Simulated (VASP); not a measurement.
# Cd3Se2 (R3m) in VASP: single point with PBE

Aim: the single point of Cd3Se2 with PBE.

Everything below comes from runs of VASP 6.6.1. Logs are shortened: lines on timing, memory, paths and dates and some standing lists are left out, and cuts for length are marked.

## Step 1: The cell of the first run

The structure is trigonal, space group R3m (No. 160). The conventional cell has a = 6.970 Å, b = 6.970 Å, c = 10.970 Å, α = 90.00°, β = 90.00°, γ = 120.00°. Within 3.4 Å of Cd (site symmetry m) lie 2 Se at 2.57 to 2.88 Å and 2 Cd at 2.86 Å. Se (site symmetry 3m) has 3 Cd at 2.57 Å within 3.4 Å. Se (site symmetry 3m) has 9 Cd at 2.88 to 3.74 Å within 3.8 Å.

The cell was generated, and may not be a known phase.

## Step 2: Single point, PBE

INCAR reads:

```
SYSTEM = Cd3Se2
  PREC = Accurate
  ENCUT = 500
  EDIFF = 1E-6
  ISMEAR = 0
  SIGMA = 0.2
  LREAL = .FALSE.
  LASPH = .TRUE.
  NELM = 120
  ALGO = Normal
  ISIF = 2
  LWAVE = .FALSE.
  LCHARG = .FALSE.
  GGA = PE
  NBANDS = 32
  GGA_COMPAT = .FALSE.
```

KPOINTS reads:

```
Automatic mesh
0
G
  3 3 3
  0 0 0
```

POSCAR reads:

```
Cd3Se2
1.0
    3.4850142502      2.0120739139      3.6567884090
   -3.4850142502      2.0120739139      3.6567884090
    0.0000000000     -4.0241478325      3.6567884063
Cd Se
3 2
Direct
    0.7458392494      0.3356887570      0.7458392494
    0.7458392494      0.7458392494      0.3356887570
    0.3356887570      0.7458392494      0.7458392494
    1.0320717096      1.0320717096      1.0320717096
    0.3940334745      0.3940334745      0.3940334745
```

Potentials or basis: VASP PAW PBE potentials, release 64 (Cd, Se).

Run with:

```bash
$ cat potpaw_PBE.64/Cd/POTCAR potpaw_PBE.64/Se/POTCAR > POTCAR
$ mpirun -np 1 vasp_std > vasp.out
```

OUTCAR:

```text
SYSTEM = Cd3Se2
   PREC = Accurate
   ENCUT = 500
   EDIFF = 1E-6
   ISMEAR = 0
   LREAL = .FALSE.
   LASPH = .TRUE.
   NELM = 120
   ISIF = 2
   GGA = PE

 ion  position               nearest neighbor table
   1  0.746  0.336  0.746-   4 2.57   2 2.86   3 2.86   5 2.88
   2  0.746  0.746  0.336-   4 2.57   3 2.86   1 2.86   5 2.88
   3  0.336  0.746  0.746-   4 2.57   2 2.86   1 2.86   5 2.88
   4  0.032  0.032  0.032-   1 2.57   3 2.57   2 2.57
   5  0.394  0.394  0.394-   1 2.88   3 2.88   2 2.88

  LATTYP: Found a trigonal (rhomboedric) cell.
 ALAT       =     5.4374504345
 COS(alpha) =     0.1784225891

  Lattice vectors:

 A1 = (   3.4850142502,   2.0120739139,   3.6567884090)
 A2 = (  -3.4850142502,   2.0120739139,   3.6567884090)
 A3 = (   0.0000000000,  -4.0241478325,   3.6567884063)

Analysis of symmetry for initial positions (statically):
=====================================================================
 Subroutine PRICEL returns:
 Original cell was already a primitive cell.

 Routine SETGRP: Setting up the symmetry group for a
 trigonal (rhombohedral) supercell.

 Subroutine GETGRP returns: Found  6 space group operations
 (whereof  6 operations were pure point group operations)
 out of a pool of 12 trial point group operations.

The static configuration has the point symmetry C_3v.

Analysis of symmetry for dynamics (positions and initial velocities):
=====================================================================
 Subroutine PRICEL returns:
 Original cell was already a primitive cell.

 Routine SETGRP: Setting up the symmetry group for a
 trigonal (rhombohedral) supercell.

 Subroutine GETGRP returns: Found  6 space group operations
 (whereof  6 operations were pure point group operations)
 out of a pool of 12 trial point group operations.

The dynamic configuration has the point symmetry C_3v.

 Subroutine INISYM returns: Found  6 space group operations
 (whereof  6 operations are pure point group operations),
 and found     1 'primitive' translations

----------------------------------------------------------------------------------------

                                     Primitive cell

  volume of cell :     153.8507

  direct lattice vectors                    reciprocal lattice vectors
     3.485014250  2.012073914  3.656788409     0.143471436  0.082833272  0.091154668
    -3.485014250  2.012073914  3.656788409    -0.143471436  0.082833272  0.091154668
     0.000000000 -4.024147832  3.656788406     0.000000000 -0.165666545  0.091154668

  length of vectors
     5.437450434  5.437450434  5.437450434     0.189088809  0.189088809  0.189088809

  position of ions in fractional coordinates (direct lattice)
     0.745839249  0.335688757  0.745839249
     0.745839249  0.745839249  0.335688757
     0.335688757  0.745839249  0.745839249
     0.032071710  0.032071710  0.032071710
     0.394033474  0.394033474  0.394033474

  ion indices of the primitive-cell ions
   primitive index   ion index
                 1           1
                 2           2
                 3           3
                 4           4
                 5           5

----------------------------------------------------------------------------------------

 KPOINTS: Automatic mesh

Automatic generation of k-mesh.
 Grid dimensions read from file:
 generate k-points for:    3    3    3

 Generating k-lattice:

  Cartesian coordinates                     Fractional coordinates (reciprocal lattice)
     0.047823812  0.027611091  0.030384889     0.333333333 -0.000000000  0.000000000
    -0.047823812  0.027611091  0.030384889    -0.000000000  0.333333333  0.000000000
     0.000000000 -0.055222182  0.030384889    -0.000000000 -0.000000000  0.333333333

  Length of vectors
     0.063029603  0.063029603  0.063029603

  Shift w.r.t. Gamma in fractional coordinates (k-lattice)
     0.000000000  0.000000000  0.000000000

 Subroutine IBZKPT returns following result:
 ===========================================

 Found      6 irreducible k-points:

 Following reciprocal coordinates:
            Coordinates               Weight
  0.000000  0.000000  0.000000      1.000000
  0.333333  0.000000 -0.000000      6.000000
  0.333333  0.333333 -0.000000      6.000000
 -0.333333  0.333333  0.000000      6.000000
  0.333333  0.333333  0.333333      2.000000
 -0.333333  0.333333  0.333333      6.000000
   k-points           NKPTS =      6   k-points in BZ     NKDIM =      6   number of bands    NBANDS=     32
   number of dos      NEDOS =    301   number of ions     NIONS =      5
   total plane-waves  NPLWV =  64000
   dimension x,y,z NGX =    40 NGY =   40 NGZ =   40
   dimension x,y,z NGXF=    80 NGYF=   80 NGZF=   80
   ions per type =               3   2
   NGX,Y,Z   is equivalent  to a cutoff of  12.23, 12.23, 12.23 a.u.
   NGXF,Y,Z  is equivalent  to a cutoff of  24.46, 24.46, 24.46 a.u.
 SYSTEM =  Cd3Se2
   PREC   = accura    normal or accurate (medium, high low for compatibility)
   ISTART =      0    job   : 0-new  1-cont  2-samecut
   ICHARG =      2    charge: 1-file 2-atom 10-const
   ISPIN  =      1    spin polarized calculation?
   LNONCOLLINEAR =      F non collinear calculations
   LSORBIT =      F    spin-orbit coupling
   LASPH  =      T    aspherical Exc in radial PAW
   ENCUT  =  500.0 eV  36.75 Ry    6.06 a.u.   9.91  9.91  9.91*2*pi/ulx,y,z
   NELM   =    120;   NELMIN=  2; NELMDL= -5     # of ELM steps
   EDIFF  = 0.1E-05   stopping-criterion for ELM
   LREAL  =      F    real-space projection
   EDIFFG = 0.1E-04   stopping-criterion for IOM
   NSW    =      0    number of steps for IOM
   IBRION =     -1    ionic relax: 0-MD 1-quasi-New 2-CG
   NFREE  =      0    steps in history (QN), initial steepest desc. (CG)
   ISIF   =      2    stress and relaxation
   ISYM   =      2    0-nonsym 1-usesym 2-fastsym
   POTIM  = 0.5000    time-step for ionic-motion
   TEBEG  =    0.0;   TEEND  =   0.0 temperature during run
   PSTRESS=    0.0 pullay stress
   NELECT =      48.0000    total number of electrons
   NUPDOWN=      -1.0000    fix difference up-down
   EMIN   =  10.00;   EMAX   =-10.00  energy-range for DOS
   EFERMI =   0.00;   METHOD = LEGACY
   ISMEAR =     0;   SIGMA  =   0.20  broadening in eV -4-tet -1-fermi 0-gaus
   EFERMI_NEDOS =   21; number of points for ismear=-14 and -15
   IALGO  =     38    algorithm
   IMIX   =      4    mixing-type and parameters
     AMIX     =   0.40;   BMIX     =  1.00
     AMIX_MAG =   1.60;   BMIX_MAG =  1.00
  volume/ion in A,a.u.               =      30.77       207.65
  Fermi-wavevector in a.u.,A,eV,Ry     =   1.110338  2.098235 16.773963  1.232852
  Thomas-Fermi vector in A             =   2.246889
   LORBIT       =      0    0 simple, 1 ext, 2 COOP (PROOUT), +10 PAW based schemes
   GGA     = PE    functional components
   LHFCALC =     F    Hartree Fock is set to
   AEXX    =    0.0000 exact exchange contribution
   IVDW    =     0    specifies the selected vdW correction
   LEPSILON=     F    determine dielectric tensor
   LRPA    =     F    only Hartree local field effects (RPA)
 non-spin polarized calculation
 Gauss-broadening in eV      SIGMA  =   0.20
  energy-cutoff  :      500.00
  volume of cell :      153.85
 maximum number of plane-waves:      3928
   NGX = 19   NGY = 19   NGZ = 19

 number of electron      47.9999995 magnetization

 Free energy of the ion-electron system (eV)
  ---------------------------------------------------
  ext. energy  EPLUGINS =         0.00000000
  ---------------------------------------------------
  free energy    TOTEN  =        -9.54118157 eV

  energy without entropy =       -9.53754558  energy(sigma->0) =       -9.53936358

 E-fermi :   1.4989     XC(G=0):  -8.7244

 val. band max:        1.1718932747   @ k =  -0.3333   0.3333   0.3333
 cond. band min:       1.8340032528   @ k =   0.0000   0.0000   0.0000
 fundamental gap:      0.6621099781
 Fermi energy:         1.4989373354

 k-point     1 :       0.0000    0.0000    0.0000
  band No.  band energies     occupation
      1     -12.1429      2.00000
      2     -10.9343      2.00000
      3      -7.9924      2.00000
      4      -7.9872      2.00000
      5      -7.9872      2.00000
      6      -7.6603      2.00000
[... 24 lines left out ...]
     31       6.4749      0.00000
     32       6.5919      0.00000

 k-point     2 :       0.3333    0.0000   -0.0000
  band No.  band energies     occupation
      1     -12.0510      2.00000
      2     -11.0186      2.00000
      3      -8.1533      2.00000
      4      -7.9247      2.00000
      5      -7.9008      2.00000
      6      -7.7329      2.00000
[... 24 lines left out ...]
     31       5.7476      0.00000
     32       7.6551      0.00000

 k-point     3 :       0.3333    0.3333   -0.0000
  band No.  band energies     occupation
      1     -12.0317      2.00000
      2     -11.0107      2.00000
      3      -8.1502      2.00000
      4      -7.9169      2.00000
      5      -7.9003      2.00000
      6      -7.7334      2.00000
[... 24 lines left out ...]
     31       6.8438      0.00000
     32       7.6269      0.00000

 k-point     4 :      -0.3333    0.3333    0.0000
  band No.  band energies     occupation
      1     -12.0047      2.00000
      2     -11.0342      2.00000
      3      -8.2112      2.00000
      4      -7.9030      2.00000
      5      -7.8602      2.00000
      6      -7.7359      2.00000
[... 24 lines left out ...]
     31       5.9744      0.00000
     32       7.4619      0.00000

 k-point     5 :       0.3333    0.3333    0.3333
  band No.  band energies     occupation
      1     -12.0431      2.00000
      2     -11.0026      2.00000
      3      -7.9776      2.00000
      4      -7.9766      2.00000
      5      -7.9766      2.00000
      6      -7.6109      2.00000
[... 24 lines left out ...]
     31       8.0319      0.00000
     32       8.0319      0.00000

 k-point     6 :      -0.3333    0.3333    0.3333
  band No.  band energies     occupation
      1     -12.0076      2.00000
      2     -11.0146      2.00000
      3      -8.1409      2.00000
      4      -7.9145      2.00000
      5      -7.8931      2.00000
      6      -7.7334      2.00000
[... 24 lines left out ...]
     31       6.8981      0.00000
     32       7.9294      0.00000

------------------------ aborting loop because EDIFF is reached ----------------------------------------

  FORCE on cell =-STRESS in cart. coord.  units (eV):
  Direction    XX          YY          ZZ          XY          YZ          ZX
  --------------------------------------------------------------------------------------
  -------------------------------------------------------------------------------------
  Total        0.0436940      0.0436940     -0.0116378      0.0000000      0.0000000      0.0000000
  in kB        0.4550230      0.4550230     -0.1211939      0.0000000      0.0000000      0.0000000
  external PRESSURE =       0.2629507 kB  Pullay stress =       0.0000000 kB

 VOLUME and BASIS-vectors are now :
 -----------------------------------------------------------------------------
  energy-cutoff  :      500.00
  volume of cell :      153.85
      direct lattice vectors                 reciprocal lattice vectors
     3.485014250  2.012073914  3.656788409     0.143471436  0.082833272  0.091154668
    -3.485014250  2.012073914  3.656788409    -0.143471436  0.082833272  0.091154668
     0.000000000 -4.024147832  3.656788406     0.000000000 -0.165666545  0.091154668

 POSITION                                       TOTAL-FORCE (eV/Angst)
 -----------------------------------------------------------------------------------
      1.42938     -0.82525      6.68230        -0.059203      0.034181     -0.011791
      0.00000      1.65051      6.68230        -0.000000     -0.068362     -0.011791
     -1.42938     -0.82525      6.68230         0.059203      0.034181     -0.011791
      0.00000     -0.00000      0.35184        -0.000000     -0.000000      0.042830
      0.00000     -0.00000      4.32269        -0.000000      0.000000     -0.007458
 -----------------------------------------------------------------------------------
    total drift:                               -0.000000      0.000000      0.001124

  FREE ENERGIE OF THE ION-ELECTRON SYSTEM (eV)
  ---------------------------------------------------
  free  energy   TOTEN  =        -9.5411815713 eV

  energy  without entropy=       -9.5375455817  energy(sigma->0) =       -9.53936358
```

It took 29 s on 1 thread of Intel Xeon 8481C, shared host; peak memory 0.24 GiB.

Results:

```yaml
Free_energy: -9.5412 eV
Pressure: 0.0 GPa
Largest_force: 0.069 eV/Å
Band_gap_on_the_k_mesh: 0.66 eV (least direct gap 0.96 eV)
```

Forces on the atoms (eV/Å):
```
Cd  -0.059  0.034 -0.012
Cd   0.000 -0.068 -0.012
Cd   0.059  0.034 -0.012
Se   0.000  0.000  0.043
Se   0.000  0.000 -0.007
```
